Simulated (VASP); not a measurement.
# Ba in VASP: single point with PBE

Aim: the single point of Ba with PBE.

Program: VASP 6.6.1. These are calculated values, not measurements. Logs are shortened: lines on timing, memory, paths and dates and some standing lists are left out, and cuts for length are marked.

**1. The cell of the first run**

The cell holds a sublattice, 1 atom: a = 4.449 Å, b = 4.205 Å, c = 11.746 Å, α = 90.00°, β = 90.50°, γ = 90.00°.

**2. Single point, PBE**

Input file INCAR:

```
SYSTEM = Ba
ALGO     = Normal         ! electronic algorithm
EDIFF    = 1E-6           ! SCF threshold, eV
ENCUT    = 400            ! plane-wave cutoff, eV
GGA      = PE             ! functional
GGA_COMPAT= .False.      
ISIF     = 2              ! what is computed and relaxed
ISMEAR   = 0              ! smearing method
LASPH    = .True.         ! aspherical terms in the spheres
LCHARG   = .False.        ! write CHGCAR
LREAL    = .False.        ! projectors in reciprocal space
LWAVE    = .False.        ! write WAVECAR
NBANDS   = 11             ! bands
NELM     = 120            ! most SCF steps
PREC     = Accurate       ! precision mode
SIGMA    = 0.1            ! smearing width, eV
```

Input file KPOINTS:

```
k-points
0
Gamma
  6 6 2
  0 0 0
```

Input file POSCAR:

```
Ba
1.0
    4.4490074183      0.0000000000      0.0000000000
    0.0000000000      4.2050710000      0.0000000000
   -0.1017837246      0.0000000000     11.7455489926
Ba
1
Direct
    0.4181150000      0.5000000000      0.6126480000
```

Potentials or basis: VASP PAW PBE potentials, release 64 (Ba_sv).

Started as:

```console
$ cat potpaw_PBE.64/Ba_sv/POTCAR > POTCAR
$ mpirun -np 1 vasp_std > vasp.out
```

OUTCAR:

```text
SYSTEM = Ba
   EDIFF = 1E-6
   ENCUT = 400
   GGA = PE
   ISIF = 2
   ISMEAR = 0
   LASPH = .True.
   LREAL = .False.
   NELM = 120
   PREC = Accurate

 ion  position               nearest neighbor table
   1  0.418  0.500  0.613-

  LATTYP: Found a simple monoclinic cell.
 ALAT       =     4.4490074183
 B/A-ratio  =     0.9451705975
 C/A-ratio  =     2.6401372025
 COS(beta)  =    -0.0086654019

  Lattice vectors:

 A1 = (   4.4490074183,   0.0000000000,   0.0000000000)
 A2 = (   0.0000000000,   4.2050710000,   0.0000000000)
 A3 = (  -0.1017837246,   0.0000000000,  11.7455489926)

Analysis of symmetry for initial positions (statically):
=====================================================================
 Subroutine PRICEL returns:
 Original cell was already a primitive cell.

 Routine SETGRP: Setting up the symmetry group for a
 simple monoclinic supercell.

 Subroutine GETGRP returns: Found  4 space group operations
 (whereof  2 operations were pure point group operations)
 out of a pool of  4 trial point group operations.

The static configuration has the point symmetry C_1h.
 The point group associated with its full space group is C_2h.

Analysis of symmetry for dynamics (positions and initial velocities):
=====================================================================
 Subroutine PRICEL returns:
 Original cell was already a primitive cell.

 Routine SETGRP: Setting up the symmetry group for a
 simple monoclinic supercell.

 Subroutine GETGRP returns: Found  4 space group operations
 (whereof  2 operations were pure point group operations)
 out of a pool of  4 trial point group operations.

The dynamic configuration has the point symmetry C_1h.
 The point group associated with its full space group is C_2h.

 Subroutine INISYM returns: Found  4 space group operations
 (whereof  2 operations are pure point group operations),
 and found     1 'primitive' translations

----------------------------------------------------------------------------------------

                                     Primitive cell

  volume of cell :     219.7403

  direct lattice vectors                    reciprocal lattice vectors
     4.449007418  0.000000000  0.000000000     0.224769236  0.000000000  0.001947789
     0.000000000  4.205071000  0.000000000     0.000000000  0.237808113  0.000000000
    -0.101783725  0.000000000 11.745548993     0.000000000  0.000000000  0.085138634

  length of vectors
     4.449007418  4.205071000 11.745989999     0.224777676  0.237808113  0.085138634

  position of ions in fractional coordinates (direct lattice)
     0.418115000  0.500000000  0.612648000

  ion indices of the primitive-cell ions
   primitive index   ion index
                 1           1

----------------------------------------------------------------------------------------

 KPOINTS: k-points

Automatic generation of k-mesh.
 Grid dimensions read from file:
 generate k-points for:    6    6    2

 Generating k-lattice:

  Cartesian coordinates                     Fractional coordinates (reciprocal lattice)
     0.037461539  0.000000000  0.000324631     0.166666667  0.000000000  0.000000000
     0.000000000  0.039634686  0.000000000     0.000000000  0.166666667  0.000000000
     0.000000000  0.000000000  0.042569317     0.000000000  0.000000000  0.500000000

  Length of vectors
     0.037462946  0.039634686  0.042569317

  Shift w.r.t. Gamma in fractional coordinates (k-lattice)
     0.000000000  0.000000000  0.000000000

 Subroutine IBZKPT returns following result:
 ===========================================

 Found     32 irreducible k-points:

 Following reciprocal coordinates:
            Coordinates               Weight
  0.000000  0.000000  0.000000      1.000000
  0.166667  0.000000  0.000000      2.000000
  0.333333  0.000000 -0.000000      2.000000
  0.500000  0.000000 -0.000000      1.000000
  0.000000  0.166667  0.000000      2.000000
  0.166667  0.166667  0.000000      4.000000
[... 16 lines left out ...]
  0.333333  0.166667  0.500000      4.000000
  0.500000  0.166667  0.500000      2.000000
 [... further k-points ...]
   k-points           NKPTS =     32   k-points in BZ     NKDIM =     32   number of bands    NBANDS=     11
   number of dos      NEDOS =    301   number of ions     NIONS =      1
   total plane-waves  NPLWV =  67200
   dimension x,y,z NGX =    30 NGY =   28 NGZ =   80
   dimension x,y,z NGXF=    60 NGYF=   56 NGZF=  160
   ions per type =               1
   NGX,Y,Z   is equivalent  to a cutoff of  11.21, 11.07, 11.32 a.u.
   NGXF,Y,Z  is equivalent  to a cutoff of  22.42, 22.14, 22.65 a.u.
 SYSTEM =  Ba
   PREC   = accura    normal or accurate (medium, high low for compatibility)
   ISTART =      0    job   : 0-new  1-cont  2-samecut
   ICHARG =      2    charge: 1-file 2-atom 10-const
   ISPIN  =      1    spin polarized calculation?
   LNONCOLLINEAR =      F non collinear calculations
   LSORBIT =      F    spin-orbit coupling
   LASPH  =      T    aspherical Exc in radial PAW
   ENCUT  =  400.0 eV  29.40 Ry    5.42 a.u.   7.26  6.86 19.15*2*pi/ulx,y,z
   NELM   =    120;   NELMIN=  2; NELMDL= -5     # of ELM steps
   EDIFF  = 0.1E-05   stopping-criterion for ELM
   LREAL  =      F    real-space projection
   EDIFFG = 0.1E-04   stopping-criterion for IOM
   NSW    =      0    number of steps for IOM
   IBRION =     -1    ionic relax: 0-MD 1-quasi-New 2-CG
   NFREE  =      0    steps in history (QN), initial steepest desc. (CG)
   ISIF   =      2    stress and relaxation
   ISYM   =      2    0-nonsym 1-usesym 2-fastsym
   POTIM  = 0.5000    time-step for ionic-motion
   TEBEG  =    0.0;   TEEND  =   0.0 temperature during run
   PSTRESS=    0.0 pullay stress
   NELECT =      10.0000    total number of electrons
   NUPDOWN=      -1.0000    fix difference up-down
   EMIN   =  10.00;   EMAX   =-10.00  energy-range for DOS
   EFERMI =   0.00;   METHOD = LEGACY
   ISMEAR =     0;   SIGMA  =   0.10  broadening in eV -4-tet -1-fermi 0-gaus
   EFERMI_NEDOS =   21; number of points for ismear=-14 and -15
   IALGO  =     38    algorithm
   IMIX   =      4    mixing-type and parameters
     AMIX     =   0.40;   BMIX     =  1.00
     AMIX_MAG =   1.60;   BMIX_MAG =  1.00
  volume/ion in A,a.u.               =     219.74      1482.88
  Fermi-wavevector in a.u.,A,eV,Ry     =   0.584483  1.104512  4.648021  0.341620
  Thomas-Fermi vector in A             =   1.630195
   LORBIT       =      0    0 simple, 1 ext, 2 COOP (PROOUT), +10 PAW based schemes
   GGA     = PE    functional components
   LHFCALC =     F    Hartree Fock is set to
   AEXX    =    0.0000 exact exchange contribution
   IVDW    =     0    specifies the selected vdW correction
   LEPSILON=     F    determine dielectric tensor
   LRPA    =     F    only Hartree local field effects (RPA)
 non-spin polarized calculation
 Gauss-broadening in eV      SIGMA  =   0.10
  energy-cutoff  :      400.00
  volume of cell :      219.74
 maximum number of plane-waves:      4030
 NGX is ok and might be reduce to    30
   NGX = 15   NGY = 13   NGZ = 39

 number of electron      10.0000000 magnetization

 number of electron       9.9999998 magnetization

 Free energy of the ion-electron system (eV)
  ---------------------------------------------------
  ext. energy  EPLUGINS =         0.00000000
  ---------------------------------------------------
  free energy    TOTEN  =        -1.00915384 eV

  energy without entropy =       -0.99651834  energy(sigma->0) =       -1.00283609

 E-fermi :  -0.8862     XC(G=0):  -3.3866

 val. band max:       -0.8888956377   @ k =   0.5000   0.0000   0.5000
 cond. band min:      -0.8839166972   @ k =   0.5000   0.0000  -0.0000
 fundamental gap:      0.0049789405
 Fermi energy:        -0.8861636863

 k-point     1 :       0.0000    0.0000    0.0000
  band No.  band energies     occupation
      1     -30.7610      2.00000
      2     -16.0728      2.00000
      3     -15.7161      2.00000
      4     -15.6155      2.00000
      5      -2.9676      2.00000
      6      -0.8493      0.60237
      7      -0.5853      0.00002
      8      -0.5677      0.00001
      9       1.2721      0.00000
     10       1.3871      0.00000
     11       1.7393      0.00000

 k-point     2 :       0.1667    0.0000    0.0000
  band No.  band energies     occupation
      1     -30.7577      2.00000
      2     -16.0666      2.00000
      3     -15.7775      2.00000
      4     -15.6107      2.00000
      5      -2.6681      2.00000
      6      -0.6950      0.00686
      7      -0.5974      0.00004
      8      -0.3859      0.00000
      9       1.1469      0.00000
     10       1.4299      0.00000
     11       1.7909      0.00000

 k-point     3 :       0.3333    0.0000   -0.0000
  band No.  band energies     occupation
      1     -30.7511      2.00000
      2     -16.0543      2.00000
      3     -15.8967      2.00000
      4     -15.6011      2.00000
      5      -1.9674      2.00000
      6      -0.7640      0.08398
      7      -0.4347      0.00000
      8       0.0480      0.00000
      9       1.1234      0.00000
     10       1.6434      0.00000
     11       1.8741      0.00000

 k-point     4 :       0.5000    0.0000   -0.0000
  band No.  band energies     occupation
      1     -30.7478      2.00000
      2     -16.0481      2.00000
      3     -15.9546      2.00000
      4     -15.5962      2.00000
      5      -1.4748      2.00000
      6      -0.8839      0.97465
      7      -0.3424      0.00000
      8       0.0658      0.00000
      9       1.3044      0.00000
     10       1.4051      0.00000
     11       1.9578      0.00000

 k-point     5 :       0.0000    0.1667    0.0000
  band No.  band energies     occupation
      1     -30.7543      2.00000
      2     -16.0620      2.00000
      3     -15.7190      2.00000
      4     -15.7068      2.00000
      5      -2.6144      2.00000
      6      -0.5935      0.00003
      7      -0.5914      0.00003
      8      -0.3501      0.00000
      9       1.3584      0.00000
     10       1.4594      0.00000
     11       1.4678      0.00000
[... 211 lines left out ...]
 k-point    21 :       0.0000    0.1667    0.5000
  band No.  band energies     occupation
      1     -30.7543      2.00000
      2     -16.0620      2.00000
      3     -15.7190      2.00000
      4     -15.7068      2.00000
      5      -2.6106      2.00000
      6      -0.6682      0.00205
      7      -0.5851      0.00002
      8      -0.2891      0.00000
      9       1.0929      0.00000
     10       1.4677      0.00000
     11       2.0011      0.00000

 k-point    22 :       0.1667    0.1667    0.5000
  band No.  band energies     occupation
      1     -30.7511      2.00000
      2     -16.0559      2.00000
      3     -15.7675      2.00000
      4     -15.7133      2.00000
      5      -2.3077      2.00000
      6      -0.6249      0.00022
      7      -0.3701      0.00000
      8      -0.1574      0.00000
      9       0.9378      0.00000
     10       1.2686      0.00000
     11       1.4962      0.00000

 k-point    23 :       0.3333    0.1667    0.5000
  band No.  band energies     occupation
      1     -30.7445      2.00000
      2     -16.0438      2.00000
      3     -15.8850      2.00000
      4     -15.7022      2.00000
      5      -1.5970      2.00000
      6      -0.6487      0.00078
      7      -0.1692      0.00000
      8       0.1170      0.00000
      9       0.6337      0.00000
     10       1.1913      0.00000
     11       1.6654      0.00000

 k-point    24 :       0.5000    0.1667    0.5000
  band No.  band energies     occupation
      1     -30.7412      2.00000
      2     -16.0377      2.00000
      3     -15.9422      2.00000
      4     -15.6966      2.00000
      5      -0.9154      1.32025
      6      -0.7288      0.02602
      7      -0.6523      0.00094
      8       0.2919      0.00000
      9       0.6580      0.00000
     10       1.4082      0.00000
     11       2.1483      0.00000

 [... further k-points ...]

------------------------ aborting loop because EDIFF is reached ----------------------------------------

  FORCE on cell =-STRESS in cart. coord.  units (eV):
  Direction    XX          YY          ZZ          XY          YZ          ZX
  --------------------------------------------------------------------------------------
  -------------------------------------------------------------------------------------
  Total       -0.5752399     -0.0569462     -0.0093574      0.0000000      0.0000000     -0.0000419
  in kB       -4.1942067     -0.4152077     -0.0682269      0.0000000      0.0000000     -0.0003058
  external PRESSURE =      -1.5592137 kB  Pullay stress =       0.0000000 kB

 VOLUME and BASIS-vectors are now :
 -----------------------------------------------------------------------------
  energy-cutoff  :      400.00
  volume of cell :      219.74
      direct lattice vectors                 reciprocal lattice vectors
     4.449007418  0.000000000  0.000000000     0.224769236  0.000000000  0.001947789
     0.000000000  4.205071000  0.000000000     0.000000000  0.237808113  0.000000000
    -0.101783725  0.000000000 11.745548993     0.000000000  0.000000000  0.085138634

 POSITION                                       TOTAL-FORCE (eV/Angst)
 -----------------------------------------------------------------------------------
      1.79784      2.10254      7.19589         0.000000      0.000000      0.000000
 -----------------------------------------------------------------------------------
    total drift:                                0.000004      0.000000      0.000002

  FREE ENERGIE OF THE ION-ELECTRON SYSTEM (eV)
  ---------------------------------------------------
  free  energy   TOTEN  =        -1.0091538354 eV

  energy  without entropy=       -0.9965183424  energy(sigma->0) =       -1.00283609
```

It took 34 s on 1 thread of AMD EPYC 7R43 (Zen 3), shared host; peak memory 0.21 GiB.

Results:

| Item | Value |
| --- | --- |
| Free energy | -1.0092 eV |
| Pressure | -0.2 GPa |
| Band gap on the k mesh | zero (bands 5 and 6 overlap by 0.13 eV) |

Stress tensor (GPa, compression positive):
```
-0.42  0.00  0.00
 0.00 -0.04  0.00
 0.00  0.00 -0.01
```

Levels at points of the mesh, in eV from the Fermi level:
| k point | band 1 | band 2 | band 3 | band 4 | band 5 | band 6 | band 7 | band 8 | band 9 | band 10 |
| --- | --- | --- | --- | --- | --- | --- | --- | --- | --- | --- |
| (0.00, 0.00, 0.00) | -29.87 | -15.19 | -14.83 | -14.73 | -2.08 | 0.04 | 0.30 | 0.32 | 2.16 | 2.27 |
| (0.50, 0.00, 0.00) | -29.86 | -15.16 | -15.07 | -14.71 | -0.59 | 0.00 | 0.54 | 0.95 | 2.19 | 2.29 |
| (0.00, 0.50, 0.00) | -29.85 | -15.14 | -15.13 | -14.79 | -0.30 | -0.08 | 0.76 | 1.15 | 1.75 | 2.48 |
| (0.50, 0.50, 0.00) | -29.84 | -15.12 | -15.10 | -15.02 | -0.58 | 0.53 | 0.83 | 1.60 | 2.78 | 2.79 |
| (0.00, 0.00, 0.50) | -29.87 | -15.19 | -14.83 | -14.73 | -2.08 | 0.04 | 0.20 | 0.38 | 2.27 | 2.43 |
| (0.50, 0.00, 0.50) | -29.86 | -15.16 | -15.07 | -14.71 | -0.59 | 0.00 | 0.55 | 0.97 | 2.07 | 2.29 |
| (0.00, 0.50, 0.50) | -29.85 | -15.14 | -15.13 | -14.79 | -0.30 | -0.08 | 0.77 | 1.17 | 1.75 | 2.35 |
| (0.50, 0.50, 0.50) | -29.84 | -15.12 | -15.10 | -15.02 | -0.58 | 0.53 | 0.82 | 1.60 | 2.80 | 2.81 |

Caveat: spin-orbit coupling is left out, which moves the levels of the heavy elements.
